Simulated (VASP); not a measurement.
A run of VASP 6.6.1:

The input INCAR:

```
SYSTEM = MgO
ALGO = Normal ; EDIFF = 1E-8
ENCUT = 600 ; GGA_COMPAT = .FALSE.
IBRION = 8 ; ISIF = 2
ISMEAR = 0 ; LASPH = .TRUE.
LCHARG = .TRUE. ; LREAL = .FALSE.
LWAVE = .FALSE. ; NBANDS = 11
NELM = 120 ; NSW = 1
PREC = Accurate ; SIGMA = 0.01
```

File KPOINTS:

```
k-points
0
G
  8 8 8
  0 0 0
```

POSCAR

```
MgO
1.0
    0.0000000000      2.1085000000      2.1085000000
    2.1085000000      0.0000000000      2.1085000000
    2.1085000000      2.1085000000      0.0000000000
Mg O
1 1
Direct
    0.0000000000      0.0000000000      0.0000000000
    0.5000000000      0.5000000000      0.5000000000
```

Potentials or basis: VASP PAW LDA potentials, release 64 (Mg, O).

Launch:

```console
$ cat potpaw_LDA.64/Mg/POTCAR potpaw_LDA.64/O/POTCAR > POTCAR
$ mpirun -np 1 vasp_std > vasp.out
```

Hardware: 1 thread of Intel Xeon 8481C, with other jobs on the host.

Question: How long does it take, and how much memory?

Answer: Run time: 34 s on 1 thread of Intel Xeon 8481C, with other jobs on the host, peak memory 0.17 GiB. Counts: scf iterations 34, k points 29.
